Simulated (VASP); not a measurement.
# MnO2 (P4_2/mnm) in VASP: notebook

The runs below take MnO2 through single point, with PBE+U.

All numbers are computed with VASP 6.6.1; they aren't measurements. Logs are shortened: lines on timing, memory, paths and dates and some standing lists are left out, and cuts for length are marked.

### 1 The cell of the first run

Symmetry: P4_2/mnm, No. 136, tetragonal system. The conventional cell has a = 4.400 Å, b = 4.400 Å, c = 2.870 Å, α = 90.00°, β = 90.00°, γ = 90.00°. Mn (site symmetry mmm) has 6 O at 1.89 Å within 2.5 Å. O (site symmetry m2m) has 3 Mn at 1.89 Å and 1 O at 2.45 Å within 2.5 Å.

### 2 Single point, PBE+U, collinear spin, ferromagnetic start

INCAR

```
SYSTEM = MnO2
PREC = Accurate ; ENCUT = 520
EDIFF = 1E-7 ; ISMEAR = 0
SIGMA = 0.05 ; LREAL = .FALSE.
LASPH = .TRUE. ; NELM = 150
ALGO = Normal ; ISIF = 2
LWAVE = .FALSE. ; LCHARG = .FALSE.
ISPIN = 2 ; MAGMOM = 3 3 0 0 0 0
LORBIT = 11 ; NUPDOWN = 6.0
LMAXMIX = 4 ; LDAU = .TRUE.
LDAUTYPE = 2 ; LDAUL = 2 -1
LDAUU = 5.9 0 ; LDAUJ = 0 0
LDAUPRINT = 1 ; GGA = PE
NBANDS = 38
```

KPOINTS

```
Automatic mesh
0
G
  5 5 8
  0 0 0
```

POSCAR

```
MnO2
1.0
    4.4000000000      0.0000000000      0.0000000000
    0.0000000000      4.4000000000      0.0000000000
    0.0000000000      0.0000000000      2.8700000000
Mn O
2 4
Direct
    0.0000000000      0.0000000000      0.0000000000
    0.5000000000      0.5000000000      0.5000000000
    0.3030000000      0.3030000000      0.0000000000
    0.1970000000      0.8030000000      0.5000000000
    0.6970000000      0.6970000000      0.0000000000
    0.8030000000      0.1970000000      0.5000000000
```

Potentials or basis: VASP PAW PBE potentials, release 64 (Mn_pv, O).

Launch:

```console
$ cat potpaw_PBE.64/Mn_pv/POTCAR potpaw_PBE.64/O/POTCAR > POTCAR
$ mpirun -np 1 vasp_std > vasp.out
```

OUTCAR:

```text
SYSTEM = MnO2
   PREC = Accurate
   ENCUT = 520
   EDIFF = 1E-7
   ISMEAR = 0
   LREAL = .FALSE.
   LASPH = .TRUE.
   NELM = 150
   ISIF = 2
   ISPIN = 2
   LORBIT = 11
   NUPDOWN = 6.0
   GGA = PE

 ion  position               nearest neighbor table
   1  0.000  0.000  0.000-   3 1.89   5 1.89   4 1.89   6 1.89   4 1.89   6 1.89
   2  0.500  0.500  0.500-   4 1.89   6 1.89   5 1.89   3 1.89   3 1.89   5 1.89
   3  0.303  0.303  0.000-   1 1.89   2 1.89   2 1.89
   4  0.197  0.803  0.500-   2 1.89   1 1.89   1 1.89
   5  0.697  0.697  0.000-   1 1.89   2 1.89   2 1.89
   6  0.803  0.197  0.500-   2 1.89   1 1.89   1 1.89

  LATTYP: Found a simple tetragonal cell.
 ALAT       =     4.4000000000
 C/A-ratio  =     0.6522727273

  Lattice vectors:

 A1 = (   4.4000000000,   0.0000000000,   0.0000000000)
 A2 = (   0.0000000000,   4.4000000000,   0.0000000000)
 A3 = (   0.0000000000,   0.0000000000,   2.8700000000)

Analysis of symmetry for initial positions (statically):
=====================================================================
 Subroutine PRICEL returns:
 Original cell was already a primitive cell.

 Routine SETGRP: Setting up the symmetry group for a
 simple tetragonal supercell.

 Subroutine GETGRP returns: Found 16 space group operations
 (whereof  8 operations were pure point group operations)
 out of a pool of 16 trial point group operations.

The static configuration has the point symmetry D_2h.
 The point group associated with its full space group is D_4h.

Analysis of symmetry for dynamics (positions and initial velocities):
=====================================================================
 Subroutine PRICEL returns:
 Original cell was already a primitive cell.

 Routine SETGRP: Setting up the symmetry group for a
 simple tetragonal supercell.

 Subroutine GETGRP returns: Found 16 space group operations
 (whereof  8 operations were pure point group operations)
 out of a pool of 16 trial point group operations.

The dynamic configuration has the point symmetry D_2h.
 The point group associated with its full space group is D_4h.

Analysis of structural, dynamic, and magnetic symmetry:
=====================================================================
 Subroutine PRICEL returns:
 Original cell was already a primitive cell.

 Routine SETGRP: Setting up the symmetry group for a
 simple tetragonal supercell.

 Subroutine GETGRP returns: Found 16 space group operations
 (whereof  8 operations were pure point group operations)
 out of a pool of 16 trial point group operations.

The overall configuration has the point symmetry D_2h.
 The point group associated with its full space group is D_4h.

 Subroutine INISYM returns: Found 16 space group operations
 (whereof  8 operations are pure point group operations),
 and found     1 'primitive' translations

----------------------------------------------------------------------------------------

                                     Primitive cell

  volume of cell :      55.5632

  direct lattice vectors                    reciprocal lattice vectors
     4.400000000  0.000000000  0.000000000     0.227272727  0.000000000  0.000000000
     0.000000000  4.400000000  0.000000000     0.000000000  0.227272727  0.000000000
     0.000000000  0.000000000  2.870000000     0.000000000  0.000000000  0.348432056

  length of vectors
     4.400000000  4.400000000  2.870000000     0.227272727  0.227272727  0.348432056

  position of ions in fractional coordinates (direct lattice)
     0.000000000  0.000000000  0.000000000
     0.500000000  0.500000000  0.500000000
     0.303000000  0.303000000  0.000000000
     0.197000000  0.803000000  0.500000000
     0.697000000  0.697000000  0.000000000
     0.803000000  0.197000000  0.500000000
[... 150 lines left out ...]
  o =  0.3114  v =  0.0000  0.0000  0.0000  0.0000  0.0000 -0.0000 -0.7071  0.0000  0.7071  0.0000      0.0000  0.0000  0.0000  0.0000  0.0000  0.0000  0.0000  0.0000  0.0000  0.0000
  o =  0.5438  v =  0.0000 -0.7071  0.0000  0.7071 -0.0000  0.0000  0.0000  0.0000  0.0000  0.0000      0.0000  0.0000  0.0000  0.0000  0.0000  0.0000  0.0000  0.0000  0.0000  0.0000
  o =  0.5593  v =  0.8619  0.0000 -0.5071  0.0000 -0.0000  0.0000  0.0000  0.0000  0.0000  0.0000      0.0000  0.0000  0.0000  0.0000  0.0000  0.0000  0.0000  0.0000  0.0000  0.0000
  o =  0.9613  v =  0.5071 -0.0000  0.8619  0.0000  0.0000  0.0000  0.0000  0.0000  0.0000  0.0000      0.0000  0.0000  0.0000  0.0000  0.0000  0.0000  0.0000  0.0000  0.0000  0.0000
  o =  0.9713  v =  0.0000  0.7071  0.0000  0.7071  0.0000  0.0000  0.0000  0.0000  0.0000  0.0000      0.0000  0.0000  0.0000  0.0000  0.0000  0.0000  0.0000  0.0000  0.0000  0.0000
  o =  0.9775  v =  0.0000  0.0000  0.0000  0.0000 -1.0000  0.0000  0.0000  0.0000  0.0000  0.0000      0.0000  0.0000  0.0000  0.0000  0.0000  0.0000  0.0000  0.0000  0.0000  0.0000

atom =   2  type =  1  l = 2

 onsite density matrix

spin component  1

  0.6627  0.0000 -0.1757  0.0000  0.0000
  0.0000  0.7575  0.0000 -0.2138  0.0000
 -0.1757  0.0000  0.8579  0.0000  0.0000
  0.0000 -0.2138  0.0000  0.7575  0.0000
  0.0000  0.0000  0.0000  0.0000  0.9775

spin component  2

  0.2191  0.0000  0.1070  0.0000 -0.0000
  0.0000  0.1980  0.0000  0.1134  0.0000
  0.1070  0.0000  0.1261  0.0000  0.0000
  0.0000  0.1134  0.0000  0.1980  0.0000
 -0.0000  0.0000  0.0000  0.0000  0.0902

 occupancies and eigenvectors

  o =  0.0560  v =  0.0000  0.0000  0.0000  0.0000  0.0000 -0.5483 -0.0000  0.8363  0.0000 -0.0000      0.0000  0.0000  0.0000  0.0000  0.0000  0.0000  0.0000  0.0000  0.0000  0.0000
  o =  0.0847  v =  0.0000  0.0000  0.0000  0.0000  0.0000  0.0000  0.7071  0.0000 -0.7071 -0.0000      0.0000  0.0000  0.0000  0.0000  0.0000  0.0000  0.0000  0.0000  0.0000  0.0000
  o =  0.0902  v =  0.0000  0.0000  0.0000  0.0000  0.0000 -0.0000  0.0000  0.0000  0.0000  1.0000      0.0000  0.0000  0.0000  0.0000  0.0000  0.0000  0.0000  0.0000  0.0000  0.0000
  o =  0.2893  v =  0.0000  0.0000  0.0000  0.0000  0.0000 -0.8363 -0.0000 -0.5483  0.0000 -0.0000      0.0000  0.0000  0.0000  0.0000  0.0000  0.0000  0.0000  0.0000  0.0000  0.0000
  o =  0.3114  v =  0.0000  0.0000  0.0000  0.0000  0.0000  0.0000 -0.7071  0.0000 -0.7071  0.0000      0.0000  0.0000  0.0000  0.0000  0.0000  0.0000  0.0000  0.0000  0.0000  0.0000
  o =  0.5438  v =  0.0000  0.7071  0.0000  0.7071  0.0000  0.0000  0.0000  0.0000  0.0000  0.0000      0.0000  0.0000  0.0000  0.0000  0.0000  0.0000  0.0000  0.0000  0.0000  0.0000
  o =  0.5593  v =  0.8619  0.0000  0.5071  0.0000 -0.0000  0.0000  0.0000  0.0000  0.0000  0.0000      0.0000  0.0000  0.0000  0.0000  0.0000  0.0000  0.0000  0.0000  0.0000  0.0000
  o =  0.9613  v =  0.5071 -0.0000 -0.8619  0.0000  0.0000  0.0000  0.0000  0.0000  0.0000  0.0000      0.0000  0.0000  0.0000  0.0000  0.0000  0.0000  0.0000  0.0000  0.0000  0.0000
  o =  0.9713  v =  0.0000  0.7071  0.0000 -0.7071  0.0000  0.0000  0.0000  0.0000  0.0000  0.0000      0.0000  0.0000  0.0000  0.0000  0.0000  0.0000  0.0000  0.0000  0.0000  0.0000
  o =  0.9775  v =  0.0000  0.0000 -0.0000  0.0000 -1.0000  0.0000  0.0000  0.0000  0.0000  0.0000      0.0000  0.0000  0.0000  0.0000  0.0000  0.0000  0.0000  0.0000  0.0000  0.0000

 number of electron      49.9999982 magnetization       5.9999991

 Free energy of the ion-electron system (eV)
  ---------------------------------------------------
  ext. energy  EPLUGINS =         0.00000000
  ---------------------------------------------------
  free energy    TOTEN  =       -39.73175824 eV

  energy without entropy =      -39.73139258  energy(sigma->0) =      -39.73157541

 E-fermi :   5.6118     XC(G=0): -12.0112

 val. band max:        5.2053460928   @ k =   0.0000   0.0000   0.0000
 cond. band min:       5.0156271983   @ k =   0.2000   0.0000   0.0000
 fundamental gap:     -0.1897188945
 Fermi energy:         4.9686002076

 spin component 1

 k-point     1 :       0.0000    0.0000    0.0000
  band No.  band energies     occupation
      1     -45.9462      1.00000
      2     -45.9388      1.00000
      3     -45.9235      1.00000
      4     -45.9235      1.00000
      5     -45.8798      1.00000
      6     -45.8798      1.00000
[... 1913 lines left out ...]
     36      19.6342      0.00000
     37      20.9268      0.00000

 [... further k-points ...]

 [bands above 37 left out]

------------------------ aborting loop because EDIFF is reached ----------------------------------------

  FORCE on cell =-STRESS in cart. coord.  units (eV):
  Direction    XX          YY          ZZ          XY          YZ          ZX
  --------------------------------------------------------------------------------------
  -------------------------------------------------------------------------------------
  Total        4.8587213      4.8587213      6.7386725     -0.0000000      0.0000000      0.0000000
  in kB      140.1023186    140.1023186    194.3111327     -0.0000000      0.0000000      0.0000000
  external PRESSURE =     158.1719233 kB  Pullay stress =       0.0000000 kB

 VOLUME and BASIS-vectors are now :
 -----------------------------------------------------------------------------
  energy-cutoff  :      520.00
  volume of cell :       55.56
      direct lattice vectors                 reciprocal lattice vectors
     4.400000000  0.000000000  0.000000000     0.227272727  0.000000000  0.000000000
     0.000000000  4.400000000  0.000000000     0.000000000  0.227272727  0.000000000
     0.000000000  0.000000000  2.870000000     0.000000000  0.000000000  0.348432056

 POSITION                                       TOTAL-FORCE (eV/Angst)
 -----------------------------------------------------------------------------------
      0.00000      0.00000      0.00000         0.000000     -0.000000      0.000000
      2.20000      2.20000      1.43500         0.000000     -0.000000      0.000000
      1.33320      1.33320      0.00000         0.144399      0.144399     -0.000000
      0.86680      3.53320      1.43500        -0.144399      0.144399     -0.000000
      3.06680      3.06680      0.00000        -0.144399     -0.144399      0.000000
      3.53320      0.86680      1.43500         0.144399     -0.144399      0.000000
 -----------------------------------------------------------------------------------
    total drift:                                0.000000      0.000000      0.000000

  FREE ENERGIE OF THE ION-ELECTRON SYSTEM (eV)
  ---------------------------------------------------
  free  energy   TOTEN  =       -39.7317582357 eV

  energy  without entropy=      -39.7313925809  energy(sigma->0) =      -39.73157541

 total charge

# of ion       s       p       d       tot
------------------------------------------
    1        0.361   6.481   4.812  11.654
    2        0.361   6.481   4.812  11.654
    3        1.569   3.491   0.000   5.060
    4        1.569   3.491   0.000   5.060
    5        1.569   3.491   0.000   5.060
    6        1.569   3.491   0.000   5.060
--------------------------------------------------
tot          6.999  26.927   9.624  43.550

 magnetization (x)

# of ion       s       p       d       tot
------------------------------------------
    1        0.020   0.032   3.178   3.230
    2        0.020   0.032   3.178   3.230
    3       -0.004  -0.126   0.000  -0.130
    4       -0.004  -0.126   0.000  -0.130
    5       -0.004  -0.126   0.000  -0.130
    6       -0.004  -0.126   0.000  -0.130
--------------------------------------------------
tot          0.025  -0.440   6.357   5.942
```

Wall time 1.9 min (1 thread of AMD EPYC 9R45 (Zen 5), shared host); peak memory 0.22 GiB.

Results:

- Free energy: -39.7318 eV
- Pressure: 15.8 GPa
- Largest force: 0.204 eV/Å
- Net moment: 6.00 μB per cell
- Site moments: Mn +3.23; O -0.13 μB
- Valence electrons inside the program's atomic spheres: Mn 11.65; O 5.06

Forces in eV/Å, atoms in the order of the input:
```
Mn   0.000  0.000  0.000
Mn   0.000  0.000  0.000
O    0.144  0.144  0.000
O   -0.144  0.144  0.000
O   -0.144 -0.144  0.000
O    0.144 -0.144  0.000
```

Eigenvalues of the final occupation matrices:
| site | spin | trace | eigenvalues |
| --- | --- | --- | --- |
| site 1 d | 1 | 4.01 | 0.54 0.56 0.96 0.97 0.98 |
| site 1 d | 2 | 0.83 | 0.06 0.08 0.09 0.29 0.31 |
| site 2 d | 1 | 4.01 | 0.54 0.56 0.96 0.97 0.98 |
| site 2 d | 2 | 0.83 | 0.06 0.08 0.09 0.29 0.31 |

Caveat: the stress differs along the axes, from 14 to 19 GPa; the total moment is fixed, so each spin has its own Fermi level and the state may be an excited one; the run started ferromagnetic, and an antiferromagnetic order may lie lower in energy. The state reached can hang on the start; a lower one may exist.

### 3 Single point, PBE+U, collinear spin, ferromagnetic start

INCAR

```
PREC = Accurate ; ENCUT = 520
EDIFF = 1E-7 ; ISMEAR = 0
SIGMA = 0.05 ; LREAL = False
LASPH = True ; NELM = 150
ALGO = Normal ; ISIF = 2
LWAVE = False ; LCHARG = False
ISPIN = 2 ; MAGMOM = 5 5 0 0 0 0
LORBIT = 11 ; NUPDOWN = 10.0
LMAXMIX = 4 ; LDAU = True
LDAUTYPE = 2 ; LDAUL = 2 -1
LDAUU = 5.9 0 ; LDAUJ = 0 0
LDAUPRINT = 1 ; GGA = PE
NBANDS = 38
```

KPOINTS

```
Automatic mesh
0
Gamma
  5 5 8
```

POSCAR is that of step 2.

Potentials or basis: VASP PAW PBE potentials, release 64 (Mn_pv, O).

Launch:

```console
$ cat potpaw_PBE.64/Mn_pv/POTCAR potpaw_PBE.64/O/POTCAR > POTCAR
$ mpirun -np 1 vasp_std > vasp.out
```

Wall time 2.1 min (1 thread of AMD EPYC 9R45 (Zen 5), shared host); peak memory 0.22 GiB.

It converged, with:

```
Free energy                                           : -35.8854 eV
Pressure                                              : 57.0 GPa
Largest force                                         : 0.631 eV/Å
Net moment                                            : 10.00 μB per cell
Site moments                                          : Mn +3.97; O +0.39 μB
Valence electrons inside the program's atomic spheres : Mn 11.84; O 5.03
```

Forces in eV/Å, atoms in the order of the input:
```
Mn   0.000  0.000  0.000
Mn   0.000  0.000  0.000
O   -0.447 -0.447  0.000
O    0.447 -0.447  0.000
O    0.447  0.447  0.000
O   -0.447  0.447  0.000
```

Stress tensor (GPa, compression positive):
```
53.72  0.00  0.00
 0.00 53.72  0.00
 0.00  0.00 63.58
```

Eigenvalues of the final occupation matrices:
```
    site  spin  trace               eigenvalues
site 1 d     1   4.49  0.72 0.87 0.96 0.96 0.97
site 1 d     2   0.57  0.04 0.05 0.05 0.21 0.22
site 2 d     1   4.49  0.72 0.87 0.96 0.96 0.97
site 2 d     2   0.57  0.04 0.05 0.05 0.21 0.22
```

Caveat: the stress differs along the axes, from 54 to 64 GPa; the total moment is fixed, so each spin has its own Fermi level and the state may be an excited one; the run started ferromagnetic, and an antiferromagnetic order may lie lower in energy. The state reached can hang on the start; a lower one may exist.
